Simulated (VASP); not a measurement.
# Ga4Sb3As (I-42m) in VASP: single point with r2SCAN

Aim: the single point of Ga4Sb3As with r2SCAN.

Everything below comes from runs of VASP 6.6.1. Logs are shortened: lines on timing, memory, paths and dates and some standing lists are left out, and cuts for length are marked.

## (1) The cell of the first run

Symmetry: I-42m, No. 121, tetragonal system. Conventional cell: a = 6.019 Å, b = 6.019 Å, c = 12.019 Å, α = 90.00°, β = 90.00°, γ = 90.00°. Within 3.3 Å of As (site symmetry -42m) lie 4 Ga at 2.49 Å. Within 3.3 Å of Ga (site symmetry m) lie 1 As at 2.49 Å and 3 Sb at 2.64 to 2.67 Å. Within 3.5 Å of Sb (site symmetry -4) lie 4 Ga at 2.64 Å. Within 3.5 Å of Sb (site symmetry -42m) lie 4 Ga at 2.67 Å.

## (2) Single point, r2SCAN

Input file POSCAR:

```
Ga4Sb3As
1.0
   -3.0093537611      3.0093537611      6.0095316399
    3.0093537611     -3.0093537611      6.0095316399
    3.0093537611      3.0093537611     -6.0095316399
As Ga Sb
1 4 3
Direct
    0.0000000000      0.0000000000      0.0000000000
    0.6421180610      0.6421180610      0.5254818845
    0.8833638235      0.3578819390      0.0000000000
    0.1166361765      0.1166361765      0.4745181155
    0.3578819390      0.8833638235      0.0000000000
    0.2500000000      0.7500000000      0.5000000000
    0.5000000000      0.5000000000      0.0000000000
    0.7500000000      0.2500000000      0.5000000000
```

Input file INCAR.step1:

```
SYSTEM = Ga4Sb3As
PREC     = Accurate       ! precision mode
ENCUT    = 520            ! plane-wave cutoff, eV
ISMEAR   = -1             ! smearing method
SIGMA    = 0.02           ! smearing width, eV
LREAL    = .FALSE.        ! projectors in reciprocal space
LASPH    = .TRUE.         ! aspherical terms in the spheres
NELM     = 100            ! most SCF steps
NBANDS   = 46             ! bands
GGA      = PE             ! functional
ALGO     = Normal         ! electronic algorithm
EDIFF    = 1E-4           ! SCF threshold, eV
LWAVE    = .TRUE.         ! write WAVECAR
LCHARG   = .FALSE.        ! write CHGCAR
```

Input file INCAR.step2:

```
SYSTEM = Ga4Sb3As
PREC     = Accurate       ! precision mode
ENCUT    = 520            ! plane-wave cutoff, eV
EDIFF    = 1E-7           ! SCF threshold, eV
ISMEAR   = -1             ! smearing method
SIGMA    = 0.02           ! smearing width, eV
LREAL    = .FALSE.        ! projectors in reciprocal space
LASPH    = .TRUE.         ! aspherical terms in the spheres
NELM     = 100            ! most SCF steps
ALGO     = Normal         ! electronic algorithm
ISIF     = 2              ! what is computed and relaxed
LWAVE    = .FALSE.        ! write WAVECAR
LCHARG   = .TRUE.         ! write CHGCAR
METAGGA  = R2SCAN         ! meta-GGA
LMIXTAU  = .TRUE.       
LELF     = .TRUE.         ! ELF
LVHAR    = .TRUE.       
NBANDS   = 46             ! bands
ISTART   = 1
```

Input file KPOINTS:

```
regular mesh
0
G
  6 6 6
  0 0 0
```

Potentials or basis: VASP PAW PBE potentials, release 64 (As, Ga_d, Sb).

Command:

```console
$ cat potpaw_PBE.64/As/POTCAR potpaw_PBE.64/Ga_d/POTCAR potpaw_PBE.64/Sb/POTCAR > POTCAR
$ cp INCAR.step1 INCAR
$ mpirun -np 1 vasp_std > vasp.out
$ cp INCAR.step2 INCAR
$ mpirun -np 1 vasp_std > vasp.out
```

OUTCAR:

```text
SYSTEM = Ga4Sb3As
   PREC = Accurate
   ENCUT = 520
   EDIFF = 1E-7
   ISMEAR = -1
   LREAL = .FALSE.
   LASPH = .TRUE.
   NELM = 100
   ISIF = 2
   METAGGA = R2SCAN
   ISTART = 1

 ion  position               nearest neighbor table
   1  0.000  0.000  0.000-   4 2.49   3 2.49   2 2.49   5 2.49
   2  0.642  0.642  0.525-   1 2.49   6 2.64   8 2.64   7 2.67
   3  0.883  0.358  0.000-   1 2.49   6 2.64   8 2.64   7 2.67
   4  0.117  0.117  0.475-   1 2.49   6 2.64   8 2.64   7 2.67
   5  0.358  0.883  0.000-   1 2.49   8 2.64   6 2.64   7 2.67
   6  0.250  0.750  0.500-   2 2.64   5 2.64   3 2.64   4 2.64
   7  0.500  0.500  0.000-   3 2.67   5 2.67   4 2.67   2 2.67
   8  0.750  0.250  0.500-   2 2.64   3 2.64   5 2.64   4 2.64

  LATTYP: Found a body centered tetragonal cell.
 ALAT       =     6.0187075222
 C/A-ratio  =     1.9969508795

  Lattice vectors:

 A1 = (  -3.0093537611,   3.0093537611,   6.0095316399)
 A2 = (   3.0093537611,  -3.0093537611,   6.0095316399)
 A3 = (   3.0093537611,   3.0093537611,  -6.0095316399)

Analysis of symmetry for initial positions (statically):
=====================================================================
 Subroutine PRICEL returns:
 Original cell was already a primitive cell.

 Routine SETGRP: Setting up the symmetry group for a
 body centered tetragonal supercell.

 Subroutine GETGRP returns: Found  8 space group operations
 (whereof  8 operations were pure point group operations)
 out of a pool of 16 trial point group operations.

The static configuration has the point symmetry D_2d.

Analysis of symmetry for dynamics (positions and initial velocities):
=====================================================================
 Subroutine PRICEL returns:
 Original cell was already a primitive cell.

 Routine SETGRP: Setting up the symmetry group for a
 body centered tetragonal supercell.

 Subroutine GETGRP returns: Found  8 space group operations
 (whereof  8 operations were pure point group operations)
 out of a pool of 16 trial point group operations.

The dynamic configuration has the point symmetry D_2d.

 Subroutine INISYM returns: Found  8 space group operations
 (whereof  8 operations are pure point group operations),
 and found     1 'primitive' translations

----------------------------------------------------------------------------------------

                                     Primitive cell

  volume of cell :     217.6943
[... 106 lines left out ...]
   NFREE  =      0    steps in history (QN), initial steepest desc. (CG)
   ISIF   =      2    stress and relaxation
   ISYM   =      2    0-nonsym 1-usesym 2-fastsym
   POTIM  = 0.5000    time-step for ionic-motion
   TEBEG  =    0.0;   TEEND  =   0.0 temperature during run
   PSTRESS=    0.0 pullay stress
   NELECT =      72.0000    total number of electrons
   NUPDOWN=      -1.0000    fix difference up-down
   EMIN   =  10.00;   EMAX   =-10.00  energy-range for DOS
   EFERMI =   0.00;   METHOD = LEGACY
   ISMEAR =    -1;   SIGMA  =   0.02  broadening in eV -4-tet -1-fermi 0-gaus
   EFERMI_NEDOS =   21; number of points for ismear=-14 and -15
   IALGO  =     38    algorithm
   IMIX   =      4    mixing-type and parameters
     AMIX     =   0.40;   BMIX     =  1.00
     AMIX_MAG =   1.60;   BMIX_MAG =  1.00
  volume/ion in A,a.u.               =      27.21       183.63
  Fermi-wavevector in a.u.,A,eV,Ry     =   1.132148  2.139450 17.439399  1.281760
  Thomas-Fermi vector in A             =   2.268849
   LORBIT       =      0    0 simple, 1 ext, 2 COOP (PROOUT), +10 PAW based schemes
   METAGGA = R2SCAN    functional components
   LHFCALC =     F    Hartree Fock is set to
   AEXX    =    0.0000 exact exchange contribution
   IVDW    =     0    specifies the selected vdW correction
   LEPSILON=     F    determine dielectric tensor
   LRPA    =     F    only Hartree local field effects (RPA)
 non-spin polarized calculation
  energy-cutoff  :      520.00
  volume of cell :      217.69
 maximum number of plane-waves:      5884
   NGX = 27   NGY = 27   NGZ = 27

 number of electron      72.0000019 magnetization

 Free energy of the ion-electron system (eV)
  ---------------------------------------------------
  ext. energy  EPLUGINS =         0.00000000
  ---------------------------------------------------
  free energy    TOTEN  =      -139.74604465 eV

  energy without entropy =     -139.74604444  energy(sigma->0) =     -139.74604455

 E-fermi :   4.6540     XC(G=0):  -9.8244

 val. band max:        4.4354182194   @ k =   0.0000   0.0000   0.0000
 cond. band min:       4.8515327883   @ k =   0.0000   0.0000   0.0000
 fundamental gap:      0.4161145688
 Fermi energy:         4.6540196889

 k-point     1 :       0.0000    0.0000    0.0000
  band No.  band energies     occupation
      1     -11.0930      2.00000
      2     -11.0459      2.00000
      3     -11.0437      2.00000
      4     -11.0021      2.00000
      5     -11.0021      2.00000
      6     -11.0017      2.00000
[... 1165 lines left out ...]
     45       8.4038      0.00000
     46       9.1386      0.00000

 [... further k-points ...]

------------------------ aborting loop because EDIFF is reached ----------------------------------------

  FORCE on cell =-STRESS in cart. coord.  units (eV):
  Direction    XX          YY          ZZ          XY          YZ          ZX
  --------------------------------------------------------------------------------------
  -------------------------------------------------------------------------------------
  Total        0.1459771      0.1459771      0.1585960      0.0000000      0.0000000      0.0000000
  in kB        1.0743563      1.0743563      1.1672279      0.0000000      0.0000000      0.0000000
  external PRESSURE =       1.1053135 kB  Pullay stress =       0.0000000 kB

 VOLUME and BASIS-vectors are now :
 -----------------------------------------------------------------------------
  energy-cutoff  :      520.00
  volume of cell :      217.69
      direct lattice vectors                 reciprocal lattice vectors
    -3.009353761  3.009353761  6.009531640     0.000000000  0.166148628  0.083201159
     3.009353761 -3.009353761  6.009531640     0.166148628  0.000000000  0.083201159
     3.009353761  3.009353761 -6.009531640     0.166148628  0.166148628  0.000000000

 POSITION                                       TOTAL-FORCE (eV/Angst)
 -----------------------------------------------------------------------------------
      0.00000      0.00000      0.00000        -0.000000     -0.000000     -0.000000
      1.58136      1.58136      4.55976         0.002542      0.002542      0.002794
     -1.58136      1.58136      7.45931        -0.002542      0.002542     -0.002794
      1.42799      1.42799     -1.44977        -0.002542     -0.002542      0.002794
      1.58136     -1.58136      7.45931         0.002542     -0.002542     -0.002794
      3.00935      0.00000      3.00477        -0.000000     -0.000000     -0.000000
      0.00000      0.00000      6.00953        -0.000000     -0.000000     -0.000000
      0.00000      3.00935      3.00477        -0.000000     -0.000000     -0.000000
 -----------------------------------------------------------------------------------
    total drift:                               -0.000753     -0.000753     -0.000580

  FREE ENERGIE OF THE ION-ELECTRON SYSTEM (eV)
  ---------------------------------------------------
  free  energy   TOTEN  =      -139.7460446548 eV

  energy  without entropy=     -139.7460444365  energy(sigma->0) =     -139.74604455
```

OSZICAR.step1:

```text
N       E                     dE             d eps       ncg     rms          rms(c)
DAV:   1     0.600031011705E+03    0.60003E+03   -0.31866E+04  2920   0.203E+03
DAV:   2     0.594922149506E+02   -0.54054E+03   -0.52278E+03  3008   0.558E+02
DAV:   3    -0.256646581964E+02   -0.85157E+02   -0.82567E+02  3176   0.158E+02
DAV:   4    -0.304030806120E+02   -0.47384E+01   -0.47031E+01  3398   0.380E+01
DAV:   5    -0.305375568889E+02   -0.13448E+00   -0.13429E+00  3486   0.645E+00    0.632E+00
DAV:   6    -0.302689386731E+02    0.26862E+00   -0.48895E-01  3756   0.687E+00    0.381E+00
DAV:   7    -0.302231473728E+02    0.45791E-01   -0.37709E-01  3132   0.259E+00    0.796E-01
DAV:   8    -0.302234768354E+02   -0.32946E-03   -0.70231E-02  3322   0.223E+00    0.195E-01
DAV:   9    -0.302250608755E+02   -0.15840E-02   -0.11070E-02  3388   0.796E-01    0.838E-02
DAV:  10    -0.302256474125E+02   -0.58654E-03   -0.13939E-03  3178   0.193E-01    0.451E-02
DAV:  11    -0.302259494040E+02   -0.30199E-03   -0.41458E-04  2730   0.827E-02    0.190E-02
DAV:  12    -0.302259788848E+02   -0.29481E-04   -0.62133E-05  2070   0.510E-02
   1 F= -.30225979E+02 E0= -.30225772E+02  d E =-.414560E-03
```

Wall time 34 min (1 thread of Intel Xeon 8481C, shared host); peak memory 0.64 GiB.

Results:

| Quantity | Value |
| --- | --- |
| Free energy | -139.7460 eV |
| Pressure | 0.1 GPa |
| Largest force | 0.005 eV/Å |
| Band gap on the k mesh | 0.42 eV |

Forces on the atoms (eV/Å):
```
As   0.000  0.000  0.000
Ga   0.003  0.003  0.003
Ga  -0.003  0.003 -0.003
Ga  -0.003 -0.003  0.003
Ga   0.003 -0.003 -0.003
Sb   0.000  0.000  0.000
Sb   0.000  0.000  0.000
Sb   0.000  0.000  0.000
```

Caveat: semilocal functionals underestimate gaps, and a narrow one can read as zero; the PAW data sets were made with another functional, which shifts forces and pressure a little; spin-orbit coupling is left out, which moves the levels of the heavy elements. A k mesh can miss the band edges.
